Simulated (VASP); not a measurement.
# OsO (P6/mmm) in VASP: notebook

The runs below take OsO through single point, with PBE.

All numbers are computed with VASP 6.6.1; they aren't measurements. Logs are shortened: lines on timing, memory, paths and dates and some standing lists are left out, and cuts for length are marked.

**1. The cell of the first run**

Symmetry: P6/mmm, No. 191, hexagonal system. Conventional cell: a = 3.321 Å, b = 3.321 Å, c = 4.659 Å, α = 90.00°, β = 90.00°, γ = 120.00°. Os (site symmetry 6/mmm) has 2 O at 2.33 Å within 3.1 Å. O (site symmetry 6/mmm) has 2 Os at 2.33 Å within 3.1 Å.

**2. Single point, PBE, non-collinear spin, zero start, spin-orbit coupling**

File INCAR:

```
SYSTEM = OsO
PREC = Accurate
ENCUT = 700
EDIFF = 1E-6
ISMEAR = -1
SIGMA = 0.1
LREAL = .FALSE.
LASPH = .TRUE.
NELM = 200
ALGO = Normal
ISIF = 2
LWAVE = .FALSE.
LCHARG = .FALSE.
LNONCOLLINEAR = .TRUE.
MAGMOM = 0 0 0 0 0 0
LORBIT = 11
LSORBIT = .TRUE.
GGA_COMPAT = .FALSE.
LORBMOM = .TRUE.
LMAXMIX = 4
GGA = PE
NBANDS = 34
```

File KPOINTS:

```
Automatic mesh
0
G
  8 8 5
  0 0 0
```

File POSCAR:

```
OsO
1.0
    3.3211167600      0.0000000000      0.0000000000
   -1.6605583800      2.8761714800      0.0000000000
    0.0000000000      0.0000000000      4.6590329000
Os O
1 1
Direct
    0.0000000000      0.0000000000      0.5000000000
    0.0000000000      0.0000000000      0.0000000000
```

Potentials or basis: VASP PAW PBE potentials, release 64 (Os_sv_GW, O).

The run is started by

```console
> cat potpaw_PBE.64/Os_sv_GW/POTCAR potpaw_PBE.64/O/POTCAR > POTCAR
> mpirun -np 1 vasp_ncl > vasp.out
```

OUTCAR:

```text
SYSTEM = OsO
   PREC = Accurate
   ENCUT = 700
   EDIFF = 1E-6
   ISMEAR = -1
   LREAL = .FALSE.
   LASPH = .TRUE.
   NELM = 200
   ISIF = 2
   LNONCOLLINEAR = .TRUE.
   LORBIT = 11
   LSORBIT = .TRUE.
   GGA = PE

 ion  position               nearest neighbor table
   1  0.000  0.000  0.500-   2 2.33   2 2.33
   2  0.000  0.000  0.000-   1 2.33   1 2.33

  LATTYP: Found a hexagonal cell.
 ALAT       =     3.3211167600
 C/A-ratio  =     1.4028512807

  Lattice vectors:

 A1 = (   3.3211167600,   0.0000000000,   0.0000000000)
 A2 = (  -1.6605583800,   2.8761714800,   0.0000000000)
 A3 = (   0.0000000000,   0.0000000000,   4.6590329000)

Analysis of symmetry for initial positions (statically):
=====================================================================
 Subroutine PRICEL returns:
 Original cell was already a primitive cell.

 Routine SETGRP: Setting up the symmetry group for a
 hexagonal supercell.

 Subroutine GETGRP returns: Found 24 space group operations
 (whereof 24 operations were pure point group operations)
 out of a pool of 24 trial point group operations.

The static configuration has the point symmetry D_6h.

Analysis of symmetry for dynamics (positions and initial velocities):
=====================================================================
 Subroutine PRICEL returns:
 Original cell was already a primitive cell.

 Routine SETGRP: Setting up the symmetry group for a
 hexagonal supercell.

 Subroutine GETGRP returns: Found 24 space group operations
 (whereof 24 operations were pure point group operations)
 out of a pool of 24 trial point group operations.

The dynamic configuration has the point symmetry D_6h.

Analysis of structural, dynamic, and magnetic symmetry:
=====================================================================
 Subroutine PRICEL returns:
 Original cell was already a primitive cell.

 Routine SETGRP: Setting up the symmetry group for a
 hexagonal supercell.

 Subroutine GETGRP returns: Found 24 space group operations
 (whereof 24 operations were pure point group operations)
 out of a pool of 24 trial point group operations.

The overall configuration has the point symmetry D_6h.

 Subroutine INISYM returns: Found 24 space group operations
 (whereof 24 operations are pure point group operations),
 and found     1 'primitive' translations

----------------------------------------------------------------------------------------

                                     Primitive cell

  volume of cell :      44.5036

  direct lattice vectors                    reciprocal lattice vectors
     3.321116760  0.000000000  0.000000000     0.301103536  0.173842208  0.000000000
    -1.660558380  2.876171480  0.000000000     0.000000000  0.347684416  0.000000000
     0.000000000  0.000000000  4.659032900     0.000000000  0.000000000  0.214636819

  length of vectors
     3.321116760  3.321116757  4.659032900     0.347684415  0.347684416  0.214636819

  position of ions in fractional coordinates (direct lattice)
     0.000000000  0.000000000  0.500000000
     0.000000000  0.000000000  0.000000000

  ion indices of the primitive-cell ions
   primitive index   ion index
                 1           1
                 2           2

----------------------------------------------------------------------------------------

 KPOINTS: Automatic mesh

Automatic generation of k-mesh.
 Grid dimensions read from file:
 generate k-points for:    8    8    5

 Generating k-lattice:

  Cartesian coordinates                     Fractional coordinates (reciprocal lattice)
     0.037637942  0.021730276  0.000000000     0.125000000 -0.000000000  0.000000000
     0.000000000  0.043460552  0.000000000     0.000000000  0.125000000  0.000000000
     0.000000000  0.000000000  0.042927364     0.000000000  0.000000000  0.200000000

  Length of vectors
     0.043460552  0.043460552  0.042927364

  Shift w.r.t. Gamma in fractional coordinates (k-lattice)
     0.000000000  0.000000000  0.000000000

 Subroutine IBZKPT returns following result:
 ===========================================

 Found     30 irreducible k-points:

[... 46 lines left out ...]
   LREAL  =      F    real-space projection
   EDIFFG = 0.1E-04   stopping-criterion for IOM
   NSW    =      0    number of steps for IOM
   IBRION =     -1    ionic relax: 0-MD 1-quasi-New 2-CG
   NFREE  =      0    steps in history (QN), initial steepest desc. (CG)
   ISIF   =      2    stress and relaxation
   ISYM   =      2    0-nonsym 1-usesym 2-fastsym
   POTIM  = 0.5000    time-step for ionic-motion
   TEBEG  =    0.0;   TEEND  =   0.0 temperature during run
   PSTRESS=    0.0 pullay stress
   NELECT =      22.0000    total number of electrons
   NUPDOWN=      -1.0000    fix difference up-down
   EMIN   =  10.00;   EMAX   =-10.00  energy-range for DOS
   EFERMI =   0.00;   METHOD = LEGACY
   ISMEAR =    -1;   SIGMA  =   0.10  broadening in eV -4-tet -1-fermi 0-gaus
   EFERMI_NEDOS =   21; number of points for ismear=-14 and -15
   IALGO  =     38    algorithm
   IMIX   =      4    mixing-type and parameters
     AMIX     =   0.40;   BMIX     =  1.00
     AMIX_MAG =   1.60;   BMIX_MAG =  1.00
  volume/ion in A,a.u.               =      22.25       150.16
  Fermi-wavevector in a.u.,A,eV,Ry     =   1.294447  2.446149 22.797815  1.675592
  Thomas-Fermi vector in A             =   2.426029
   LORBIT       =     11    0 simple, 1 ext, 2 COOP (PROOUT), +10 PAW based schemes
   GGA     = PE    functional components
   LHFCALC =     F    Hartree Fock is set to
   AEXX    =    0.0000 exact exchange contribution
   IVDW    =     0    specifies the selected vdW correction
   LEPSILON=     F    determine dielectric tensor
   LRPA    =     F    only Hartree local field effects (RPA)
  energy-cutoff  :      700.00
  volume of cell :       44.50
 maximum number of plane-waves:      3794
 NGX is ok and might be reduce to    30

 number of electron      22.0000002 magnetization       0.0000000     -0.0000000      0.0000000

 number of electron      22.0000002 magnetization      -0.0000000     -0.0000000      0.0000000

 number of electron      22.0000002 magnetization       0.0000000      0.0000000      0.0000000

 number of electron      22.0000002 magnetization      -0.0000000     -0.0000000     -0.0000000

 Free energy of the ion-electron system (eV)
  ---------------------------------------------------
  ext. energy  EPLUGINS =         0.00000000
  ---------------------------------------------------
  free energy    TOTEN  =       -15.34497078 eV

  energy without entropy =      -15.21906454  energy(sigma->0) =      -15.28201766

 E-fermi :   1.4799     XC(G=0):  -9.5049

 val. band max:        1.4637183935   @ k =   0.1250   0.1250   0.0000
 cond. band min:       1.4872188839   @ k =   0.2500   0.2500   0.2000
 fundamental gap:      0.0235004904
 Fermi energy:         1.4798688134

 k-point     1 :       0.0000    0.0000    0.0000
  band No.  band energies     occupation
      1     -84.7983      1.00000
      2     -84.7983      1.00000
      3     -51.6807      1.00000
      4     -51.6807      1.00000
      5     -40.7512      1.00000
      6     -40.7512      1.00000
[... 877 lines left out ...]
     33      13.5651      0.00000
     34      13.5651      0.00000

 [... further k-points ...]
[... 5 lines left out ...]
  --------------------------------------------------------------------------------------
  -------------------------------------------------------------------------------------
  Total       -5.5982360     -5.5982360    -20.4286290      0.0000000      0.0000000      0.0000000
  in kB     -201.5427088   -201.5427084   -735.4533102      0.0000000      0.0000000      0.0000000
  external PRESSURE =    -379.5129091 kB  Pullay stress =       0.0000000 kB

 VOLUME and BASIS-vectors are now :
 -----------------------------------------------------------------------------
  energy-cutoff  :      700.00
  volume of cell :       44.50
      direct lattice vectors                 reciprocal lattice vectors
     3.321116760  0.000000000  0.000000000     0.301103536  0.173842208  0.000000000
    -1.660558380  2.876171480  0.000000000     0.000000000  0.347684416  0.000000000
     0.000000000  0.000000000  4.659032900     0.000000000  0.000000000  0.214636819

 POSITION                                       TOTAL-FORCE (eV/Angst)
 -----------------------------------------------------------------------------------
      0.00000      0.00000      2.32952         0.000000      0.000000      0.000000
      0.00000      0.00000      0.00000        -0.000000      0.000000      0.000000
 -----------------------------------------------------------------------------------
    total drift:                                0.000000      0.000000      0.000000

  FREE ENERGIE OF THE ION-ELECTRON SYSTEM (eV)
  ---------------------------------------------------
  free  energy   TOTEN  =       -15.3449707811 eV

  energy  without entropy=      -15.2190645444  energy(sigma->0) =      -15.28201766

 orbital moment (x)

 # of ion     p       d       f       tot
 ------------------------------------------------
  1        -0.000   0.000  -0.000   0.000
  2        -0.000   0.000   0.000  -0.000
 ------------------------------------------------
           -0.000   0.000  -0.000   0.000

 orbital moment (y)

 # of ion     p       d       f       tot
 ------------------------------------------------
  1        -0.000  -0.000   0.000  -0.000
  2         0.000   0.000   0.000   0.000
 ------------------------------------------------
            0.000  -0.000   0.000  -0.000

 orbital moment (z)

 # of ion     p       d       f       tot
 ------------------------------------------------
  1         0.000   0.000  -0.000   0.000
  2         0.000   0.000   0.000   0.000
 ------------------------------------------------
            0.000   0.000  -0.000   0.000

 Spin-Orbit-Coupling matrix elements

 Ion:    1  E_soc:     -4.1813224
 l=   1
     0.0000000    -0.5432525    -0.5488577
    -0.5432525     0.0000000    -0.5432525
    -0.5488577    -0.5432525     0.0000000
 l=   2
     0.0000000    -0.0359482     0.0000000    -0.0359482    -0.0872414
    -0.0359482     0.0000000    -0.0914084    -0.0413928    -0.0359482
     0.0000000    -0.0914084     0.0000000    -0.0914084     0.0000000
    -0.0359482    -0.0413928    -0.0914084     0.0000000    -0.0359482
    -0.0872414    -0.0359482     0.0000000    -0.0359482     0.0000000
 l=   3
     0.0000000    -0.0000009     0.0000000     0.0000000     0.0000000    -0.0000009    -0.0000026
    -0.0000009     0.0000000    -0.0000019     0.0000000    -0.0000019    -0.0000008     0.0000010
     0.0000000    -0.0000019     0.0000000    -0.0000198    -0.0000048    -0.0000019     0.0000000
     0.0000000     0.0000000    -0.0000198     0.0000000    -0.0000198     0.0000000     0.0000000
     0.0000000    -0.0000019    -0.0000048    -0.0000198     0.0000000    -0.0000019     0.0000000
    -0.0000009    -0.0000008    -0.0000019     0.0000000    -0.0000019     0.0000000     0.0000010
    -0.0000026     0.0000010     0.0000000     0.0000000     0.0000000     0.0000010     0.0000000

 Ion:    2  E_soc:     -0.0012699
 l=   1
     0.0000000    -0.0001752    -0.0002845
    -0.0001752     0.0000000    -0.0001752
    -0.0002845    -0.0001752     0.0000000
 l=   2
     0.0000000     0.0000000     0.0000000     0.0000000     0.0000000
     0.0000000     0.0000000     0.0000000     0.0000000     0.0000000
     0.0000000     0.0000000     0.0000000     0.0000000     0.0000000
     0.0000000     0.0000000     0.0000000     0.0000000     0.0000000
     0.0000000     0.0000000     0.0000000     0.0000000     0.0000000
 l=   3
     0.0000000     0.0000000     0.0000000     0.0000000     0.0000000     0.0000000     0.0000000
     0.0000000     0.0000000     0.0000000     0.0000000     0.0000000     0.0000000     0.0000000
     0.0000000     0.0000000     0.0000000     0.0000000     0.0000000     0.0000000     0.0000000
     0.0000000     0.0000000     0.0000000     0.0000000     0.0000000     0.0000000     0.0000000
     0.0000000     0.0000000     0.0000000     0.0000000     0.0000000     0.0000000     0.0000000
     0.0000000     0.0000000     0.0000000     0.0000000     0.0000000     0.0000000     0.0000000
     0.0000000     0.0000000     0.0000000     0.0000000     0.0000000     0.0000000     0.0000000

 total charge

# of ion       s       p       d       f       tot
--------------------------------------------------
    1        3.049   6.013   4.961   0.038  14.060
    2        1.577   3.130   0.000   0.000   4.707
--------------------------------------------------
tot          4.626   9.142   4.961   0.038  18.767

 magnetization (x)

# of ion       s       p       d       f       tot
--------------------------------------------------
    1       -0.000   0.000   0.000   0.000   0.000
    2       -0.000  -0.000   0.000   0.000  -0.000
--------------------------------------------------
tot         -0.000  -0.000   0.000   0.000  -0.000

 magnetization (y)

# of ion       s       p       d       f       tot
--------------------------------------------------
    1        0.000  -0.000   0.000   0.000  -0.000
    2        0.000   0.000   0.000   0.000   0.000
--------------------------------------------------
tot          0.000  -0.000   0.000   0.000   0.000

 magnetization (z)

# of ion       s       p       d       f       tot
--------------------------------------------------
    1       -0.000   0.000   0.000  -0.000  -0.000
    2       -0.000  -0.000   0.000   0.000  -0.000
--------------------------------------------------
tot         -0.000  -0.000   0.000  -0.000  -0.000
```

Run time: 3.4 min. Hardware: 1 thread of Intel Xeon Platinum 8259CL at 2.50GHz (Skylake/Cascade Lake), shared host; peak memory 0.38 GiB.

What came out:

* Free energy: -15.3450 eV
* Pressure: -38.0 GPa
* Net moment: 0.00 μB per cell
* Valence electrons inside the program's atomic spheres: Os 14.06; O 4.71

Moments on the atoms (μB; x, y, z):
```
Os  0.00 0.00 0.00
O   0.00 0.00 0.00
```

Caveat: the stress differs along the axes, from -74 to -20 GPa.

**3. Single point, PBE, non-collinear spin, zero start, spin-orbit coupling**

File INCAR:

```
SYSTEM = OsO
  ALGO = Normal
  EDIFF = 1E-6
  ENCUT = 700
  GGA = PE
  GGA_COMPAT = .FALSE.
  ISIF = 2
  ISMEAR = 0
  LASPH = .TRUE.
  LCHARG = .FALSE.
  LMAXMIX = 4
  LORBIT = 11
  LORBMOM = .TRUE.
  LREAL = .FALSE.
  LSORBIT = .TRUE.
  LWAVE = .FALSE.
  MAGMOM = 0 0 0 0 0 0
  NBANDS = 34
  NELM = 200
  PREC = Accurate
  SIGMA = 0.05
```

File KPOINTS:

```
k-points
0
G
  7 7 4
  0 0 0
```

POSCAR is that of step 2.

Potentials or basis: VASP PAW PBE potentials, release 64 (Os_sv_GW, O).

The run is started by

```console
> cat potpaw_PBE.64/Os_sv_GW/POTCAR potpaw_PBE.64/O/POTCAR > POTCAR
> mpirun -np 1 vasp_ncl > vasp.out
```

Run time: 2.2 min. Hardware: 1 thread of Intel Xeon Platinum 8259CL at 2.50GHz (Skylake/Cascade Lake), shared host; peak memory 0.37 GiB.

The run converged. Its results:

```yaml
Free_energy: -15.2983 eV
Pressure: -38.4 GPa
Net_moment: 0.00 μB per cell
Valence_electrons_inside_the_program's_atomic_spheres: Os 14.06; O 4.71
```

Stress tensor (GPa, compression positive):
```
-20.69   0.00   0.00
  0.00 -20.69   0.00
  0.00   0.00 -73.85
```

Moments on the atoms (μB; x, y, z):
```
Os  0.00 0.00 0.00
O   0.00 0.00 0.00
```

Caveat: the stress differs along the axes, from -74 to -21 GPa.

**4. Single point, PBE, non-collinear spin, zero start, spin-orbit coupling**

File INCAR:

```
PREC     = Accurate       # precision mode
ENCUT    = 700            # plane-wave cutoff, eV
EDIFF    = 1E-6           # SCF threshold, eV
ISMEAR   = -1             # smearing method
SIGMA    = 0.1            # smearing width, eV
LREAL    = False          # projectors in reciprocal space
LASPH    = True           # aspherical terms in the spheres
NELM     = 200            # most SCF steps
ALGO     = Normal         # electronic algorithm
ISIF     = 2              # what is computed and relaxed
LWAVE    = False          # write WAVECAR
LCHARG   = False          # write CHGCAR
LNONCOLLINEAR= True           # non-collinear magnetism
MAGMOM   = 0 0 0 0 0 0    # initial moments
LORBIT   = 11             # projections on sites
LSORBIT  = True           # spin-orbit coupling
GGA_COMPAT= False        
LORBMOM  = True         
LMAXMIX  = 4              # l up to which the mixer works
GGA      = PE             # functional
NBANDS   = 34             # bands
```

File KPOINTS:

```
regular mesh
0
Gamma
  8 8 5
```

POSCAR is that of step 3.

The run is started by

```console
> cat potpaw_PBE.64/Os_sv_GW/POTCAR potpaw_PBE.64/O/POTCAR > POTCAR
> mpirun -np 1 vasp_ncl > vasp.out
```

Run time: 4 min. Hardware: 1 thread of Intel Xeon Platinum 8259CL at 2.50GHz (Skylake/Cascade Lake), shared host; peak memory 0.38 GiB.

It converged, with:

```yaml
Free_energy: -15.3450 eV
Pressure: -38.0 GPa
Net_moment: 0.00 μB per cell
Valence_electrons_inside_the_program's_atomic_spheres: Os 14.06; O 4.71
```

Stress tensor (GPa, compression positive):
```
-20.15   0.00   0.00
  0.00 -20.15   0.00
  0.00   0.00 -73.55
```

Moments on the atoms (μB; x, y, z):
```
Os  0.00 0.00 0.00
O   0.00 0.00 0.00
```

Caveat: the stress differs along the axes, from -74 to -20 GPa.
